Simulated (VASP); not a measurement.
# AlCu3 (Fm-3m) in VASP: single point with PBEsol

Aim: the single point of AlCu3 with PBEsol.

Everything below comes from runs of VASP 6.6.1. Logs are shortened: lines on timing, memory, paths and dates and some standing lists are left out, and cuts for length are marked.

### Step 1. The cell of the first run

Symmetry: Fm-3m, No. 225, cubic system. The conventional cell has a = 5.776 Å, b = 5.776 Å, c = 5.776 Å, α = 90.00°, β = 90.00°, γ = 90.00°. Within 3.3 Å of Al (site symmetry m-3m) lie 14 Cu at 2.50 to 2.89 Å. Cu (site symmetry m-3m) has 8 Cu at 2.50 Å and 6 Al at 2.89 Å within 3.3 Å. Within 3.3 Å of Cu (site symmetry -43m) lie 4 Al at 2.50 Å and 10 Cu at 2.50 to 2.89 Å.

### Step 2. Single point, PBEsol

INCAR reads:

```
SYSTEM = AlCu3
  PREC = Accurate
  ENCUT = 600
  EDIFF = 1E-6
  ISMEAR = 0
  SIGMA = 0.1
  LREAL = .FALSE.
  LASPH = .TRUE.
  NELM = 120
  ALGO = Normal
  ISIF = 2
  LWAVE = .FALSE.
  LCHARG = .FALSE.
  GGA = PS
  NBANDS = 26
  GGA_COMPAT = .FALSE.
```

KPOINTS reads:

```
Automatic mesh
0
G
  6 6 6
  0 0 0
```

POSCAR reads:

```
AlCu3
1.0
    0.0000000000      2.8880109880      2.8880109880
    2.8880109880      0.0000000000      2.8880109880
    2.8880109880      2.8880109880      0.0000000000
Al Cu
1 3
Direct
    0.0000000000      0.0000000000      0.0000000000
    0.5000000000      0.5000000000      0.5000000000
    0.2500000000      0.2500000000      0.2500000000
    0.7500000000      0.7500000000      0.7500000000
```

Potentials or basis: VASP PAW PBE potentials, release 64 (Al, Cu).

Launch:

```console
> cat potpaw_PBE.64/Al/POTCAR potpaw_PBE.64/Cu/POTCAR > POTCAR
> mpirun -np 1 vasp_std > vasp.out
```

OUTCAR:

```text
SYSTEM = AlCu3
   PREC = Accurate
   ENCUT = 600
   EDIFF = 1E-6
   ISMEAR = 0
   LREAL = .FALSE.
   LASPH = .TRUE.
   NELM = 120
   ISIF = 2
   GGA = PS

 ion  position               nearest neighbor table
   1  0.000  0.000  0.000-   4 2.50   4 2.50   4 2.50   3 2.50   4 2.50   3 2.50   3 2.50   3 2.50
                             2 2.89   2 2.89   2 2.89   2 2.89   2 2.89   2 2.89
   2  0.500  0.500  0.500-   3 2.50   3 2.50   3 2.50   3 2.50   4 2.50   4 2.50   4 2.50   4 2.50
                             1 2.89   1 2.89   1 2.89   1 2.89   1 2.89   1 2.89
   3  0.250  0.250  0.250-   1 2.50   1 2.50   1 2.50   1 2.50   2 2.50   2 2.50   2 2.50   2 2.50

   4  0.750  0.750  0.750-   2 2.50   2 2.50   2 2.50   1 2.50   2 2.50   1 2.50   1 2.50   1 2.50

  LATTYP: Found a face centered cubic cell.
 ALAT       =     5.7760219760

  Lattice vectors:

 A1 = (   0.0000000000,   2.8880109880,   2.8880109880)
 A2 = (   2.8880109880,   0.0000000000,   2.8880109880)
 A3 = (   2.8880109880,   2.8880109880,   0.0000000000)

Analysis of symmetry for initial positions (statically):
=====================================================================
 Subroutine PRICEL returns:
 Original cell was already a primitive cell.

 Routine SETGRP: Setting up the symmetry group for a
 face centered cubic supercell.

 Subroutine GETGRP returns: Found 48 space group operations
 (whereof 48 operations were pure point group operations)
 out of a pool of 48 trial point group operations.

The static configuration has the point symmetry O_h .

Analysis of symmetry for dynamics (positions and initial velocities):
=====================================================================
 Subroutine PRICEL returns:
 Original cell was already a primitive cell.

 Routine SETGRP: Setting up the symmetry group for a
 face centered cubic supercell.

 Subroutine GETGRP returns: Found 48 space group operations
 (whereof 48 operations were pure point group operations)
 out of a pool of 48 trial point group operations.

The dynamic configuration has the point symmetry O_h .

 Subroutine INISYM returns: Found 48 space group operations
 (whereof 48 operations are pure point group operations),
 and found     1 'primitive' translations

----------------------------------------------------------------------------------------

                                     Primitive cell

  volume of cell :      48.1755

  direct lattice vectors                    reciprocal lattice vectors
     0.000000000  2.888010988  2.888010988    -0.173129535  0.173129535  0.173129535
     2.888010988  0.000000000  2.888010988     0.173129535 -0.173129535  0.173129535
     2.888010988  2.888010988  0.000000000     0.173129535  0.173129535 -0.173129535

  length of vectors
     4.084264308  4.084264308  4.084264308     0.299869151  0.299869151  0.299869151

  position of ions in fractional coordinates (direct lattice)
     0.000000000  0.000000000  0.000000000
     0.500000000  0.500000000  0.500000000
     0.250000000  0.250000000  0.250000000
     0.750000000  0.750000000  0.750000000

  ion indices of the primitive-cell ions
   primitive index   ion index
                 1           1
                 2           2
                 3           3
                 4           4

----------------------------------------------------------------------------------------

 KPOINTS: Automatic mesh

Automatic generation of k-mesh.
 Grid dimensions read from file:
 generate k-points for:    6    6    6

 Generating k-lattice:

  Cartesian coordinates                     Fractional coordinates (reciprocal lattice)
    -0.028854923  0.028854923  0.028854923     0.166666667  0.000000000  0.000000000
     0.028854923 -0.028854923  0.028854923     0.000000000  0.166666667  0.000000000
     0.028854923  0.028854923 -0.028854923     0.000000000  0.000000000  0.166666667

  Length of vectors
     0.049978192  0.049978192  0.049978192

  Shift w.r.t. Gamma in fractional coordinates (k-lattice)
     0.000000000  0.000000000  0.000000000

 Subroutine IBZKPT returns following result:
 ===========================================

 Found     16 irreducible k-points:

 Following reciprocal coordinates:
            Coordinates               Weight
  0.000000  0.000000  0.000000      1.000000
  0.166667  0.000000  0.000000      8.000000
  0.333333  0.000000  0.000000      8.000000
  0.500000  0.000000  0.000000      4.000000
  0.166667  0.166667  0.000000      6.000000
  0.333333  0.166667  0.000000     24.000000
[... 8 lines left out ...]
 -0.333333  0.333333  0.166667     24.000000
 -0.333333  0.500000  0.166667     12.000000
   k-points           NKPTS =     16   k-points in BZ     NKDIM =     16   number of bands    NBANDS=     26
   number of dos      NEDOS =    301   number of ions     NIONS =      4
   total plane-waves  NPLWV =  46656
   dimension x,y,z NGX =    36 NGY =   36 NGZ =   36
   dimension x,y,z NGXF=    72 NGYF=   72 NGZF=   72
   ions per type =               1   3
   NGX,Y,Z   is equivalent  to a cutoff of  14.65, 14.65, 14.65 a.u.
   NGXF,Y,Z  is equivalent  to a cutoff of  29.31, 29.31, 29.31 a.u.
 SYSTEM =  AlCu3
   PREC   = accura    normal or accurate (medium, high low for compatibility)
   ISTART =      0    job   : 0-new  1-cont  2-samecut
   ICHARG =      2    charge: 1-file 2-atom 10-const
   ISPIN  =      1    spin polarized calculation?
   LNONCOLLINEAR =      F non collinear calculations
   LSORBIT =      F    spin-orbit coupling
   LASPH  =      T    aspherical Exc in radial PAW
   ENCUT  =  600.0 eV  44.10 Ry    6.64 a.u.   8.16  8.16  8.16*2*pi/ulx,y,z
   NELM   =    120;   NELMIN=  2; NELMDL= -5     # of ELM steps
   EDIFF  = 0.1E-05   stopping-criterion for ELM
   LREAL  =      F    real-space projection
   EDIFFG = 0.1E-04   stopping-criterion for IOM
   NSW    =      0    number of steps for IOM
   IBRION =     -1    ionic relax: 0-MD 1-quasi-New 2-CG
   NFREE  =      0    steps in history (QN), initial steepest desc. (CG)
   ISIF   =      2    stress and relaxation
   ISYM   =      2    0-nonsym 1-usesym 2-fastsym
   POTIM  = 0.5000    time-step for ionic-motion
   TEBEG  =    0.0;   TEEND  =   0.0 temperature during run
   PSTRESS=    0.0 pullay stress
   NELECT =      36.0000    total number of electrons
   NUPDOWN=      -1.0000    fix difference up-down
   EMIN   =  10.00;   EMAX   =-10.00  energy-range for DOS
   EFERMI =   0.00;   METHOD = LEGACY
   ISMEAR =     0;   SIGMA  =   0.10  broadening in eV -4-tet -1-fermi 0-gaus
   EFERMI_NEDOS =   21; number of points for ismear=-14 and -15
   IALGO  =     38    algorithm
   IMIX   =      4    mixing-type and parameters
     AMIX     =   0.40;   BMIX     =  1.00
     AMIX_MAG =   1.60;   BMIX_MAG =  1.00
  volume/ion in A,a.u.               =      12.04        81.28
  Fermi-wavevector in a.u.,A,eV,Ry     =   1.485594  2.807366 30.027919  2.206990
  Thomas-Fermi vector in A             =   2.598986
   LORBIT       =      0    0 simple, 1 ext, 2 COOP (PROOUT), +10 PAW based schemes
   GGA     = PS    functional components
   LHFCALC =     F    Hartree Fock is set to
   AEXX    =    0.0000 exact exchange contribution
   IVDW    =     0    specifies the selected vdW correction
   LEPSILON=     F    determine dielectric tensor
   LRPA    =     F    only Hartree local field effects (RPA)
 non-spin polarized calculation
 Gauss-broadening in eV      SIGMA  =   0.10
  energy-cutoff  :      600.00
  volume of cell :       48.18
 maximum number of plane-waves:      1639
 NGX is ok and might be reduce to    36

 number of electron      36.0000017 magnetization

 Free energy of the ion-electron system (eV)
  ---------------------------------------------------
  ext. energy  EPLUGINS =         0.00000000
  ---------------------------------------------------
  free energy    TOTEN  =       -17.71789836 eV

  energy without entropy =      -17.71241576  energy(sigma->0) =      -17.71515706

 E-fermi :   8.5447     XC(G=0): -12.4727

 val. band max:        8.5188053153   @ k =  -0.1667   0.1667   0.0000
 cond. band min:       8.6205222231   @ k =  -0.1667   0.1667   0.0000
 fundamental gap:      0.1017169079
 Fermi energy:         8.5446768139

 k-point     1 :       0.0000    0.0000    0.0000
  band No.  band energies     occupation
      1      -2.0856      2.00000
      2       3.8152      2.00000
      3       3.8152      2.00000
      4       3.8991      2.00000
      5       3.8991      2.00000
      6       3.8991      2.00000
[... 18 lines left out ...]
     25      15.3509      0.00000
     26      15.3509      0.00000

 k-point     2 :       0.1667    0.0000    0.0000
  band No.  band energies     occupation
      1      -1.7018      2.00000
      2       3.7435      2.00000
      3       3.7774      2.00000
      4       3.7774      2.00000
      5       4.0971      2.00000
      6       4.0971      2.00000
[... 18 lines left out ...]
     25      14.9366      0.00000
     26      15.6489      0.00000

 k-point     3 :       0.3333    0.0000    0.0000
  band No.  band energies     occupation
      1      -0.5886      2.00000
      2       2.9486      2.00000
      3       3.8657      2.00000
      4       3.8657      2.00000
      5       4.3538      2.00000
      6       4.3538      2.00000
[... 18 lines left out ...]
     25      16.8444      0.00000
     26      17.8975      0.00000

 k-point     4 :       0.5000    0.0000    0.0000
  band No.  band energies     occupation
      1       0.9137      2.00000
      2       1.3528      2.00000
      3       3.9515      2.00000
      4       3.9515      2.00000
      5       4.3932      2.00000
      6       4.4405      2.00000
[... 18 lines left out ...]
     25      18.9496      0.00000
     26      20.9182      0.00000

 k-point     5 :       0.1667    0.1667    0.0000
  band No.  band energies     occupation
      1      -1.5750      2.00000
      2       3.4628      2.00000
      3       3.9589      2.00000
      4       4.0403      2.00000
      5       4.0467      2.00000
      6       4.0467      2.00000
[... 18 lines left out ...]
     25      16.9721      0.00000
     26      16.9721      0.00000

 k-point     6 :       0.3333    0.1667    0.0000
  band No.  band energies     occupation
      1      -0.7090      2.00000
      2       3.1581      2.00000
      3       3.8877      2.00000
      4       4.0561      2.00000
      5       4.1827      2.00000
      6       4.2716      2.00000
[... 195 lines left out ...]
 k-point    13 :       0.5000    0.5000    0.0000
  band No.  band energies     occupation
      1       1.7506      2.00000
      2       2.0056      2.00000
      3       3.3511      2.00000
      4       3.5294      2.00000
      5       4.4968      2.00000
      6       4.4968      2.00000
[... 18 lines left out ...]
     25      20.4674      0.00000
     26      20.4674      0.00000

 k-point    14 :       0.5000    0.3333    0.1667
  band No.  band energies     occupation
      1       0.3332      2.00000
      2       2.8796      2.00000
      3       3.5530      2.00000
      4       3.9259      2.00000
      5       4.1974      2.00000
      6       4.4948      2.00000
[... 18 lines left out ...]
     25      19.2762      0.00000
     26      19.4113      0.00000

 k-point    15 :      -0.3333    0.3333    0.1667
  band No.  band energies     occupation
      1       1.5481      2.00000
      2       2.1807      2.00000
      3       3.2284      2.00000
      4       3.7802      2.00000
      5       4.3113      2.00000
      6       4.5159      2.00000
[... 18 lines left out ...]
     25      19.0108      0.00000
     26      20.5524      0.00000

 k-point    16 :      -0.3333    0.5000    0.1667
  band No.  band energies     occupation
      1       1.9008      2.00000
      2       2.3932      2.00000
      3       3.1941      2.00000
      4       3.3247      2.00000
      5       4.4908      2.00000
      6       4.5700      2.00000
[... 18 lines left out ...]
     25      20.8350      0.00000
     26      21.7997      0.00000

------------------------ aborting loop because EDIFF is reached ----------------------------------------

  FORCE on cell =-STRESS in cart. coord.  units (eV):
  Direction    XX          YY          ZZ          XY          YZ          ZX
  --------------------------------------------------------------------------------------
  -------------------------------------------------------------------------------------
  Total        0.0201902      0.0201902      0.0201902     -0.0000000     -0.0000000      0.0000000
  in kB        0.6714685      0.6714685      0.6714685     -0.0000000     -0.0000000      0.0000000
  external PRESSURE =       0.6714685 kB  Pullay stress =       0.0000000 kB

 VOLUME and BASIS-vectors are now :
 -----------------------------------------------------------------------------
  energy-cutoff  :      600.00
  volume of cell :       48.18
      direct lattice vectors                 reciprocal lattice vectors
     0.000000000  2.888010988  2.888010988    -0.173129535  0.173129535  0.173129535
     2.888010988  0.000000000  2.888010988     0.173129535 -0.173129535  0.173129535
     2.888010988  2.888010988  0.000000000     0.173129535  0.173129535 -0.173129535

 POSITION                                       TOTAL-FORCE (eV/Angst)
 -----------------------------------------------------------------------------------
      0.00000      0.00000      0.00000        -0.000000     -0.000000     -0.000000
      2.88801      2.88801      2.88801        -0.000000     -0.000000     -0.000000
      1.44401      1.44401      1.44401         0.000000      0.000000      0.000000
      4.33202      4.33202      4.33202        -0.000000     -0.000000      0.000000
 -----------------------------------------------------------------------------------
    total drift:                                0.000000      0.000000      0.000000

  FREE ENERGIE OF THE ION-ELECTRON SYSTEM (eV)
  ---------------------------------------------------
  free  energy   TOTEN  =       -17.7178983627 eV

  energy  without entropy=      -17.7124157640  energy(sigma->0) =      -17.71515706
```

Run time: 46 s. Hardware: 1 thread of Intel Xeon 8481C, shared host; peak memory 0.2 GiB.

Results:

* Free energy: -17.7179 eV
* Pressure: 0.1 GPa
* Band gap on the k mesh: zero (bands 18 and 19 overlap by 5.86 eV)

Caveat: the PAW data sets were made with another functional, which shifts forces and pressure a little.

The gap in the log of VASP goes by the Fermi energy; the results here count the filled bands.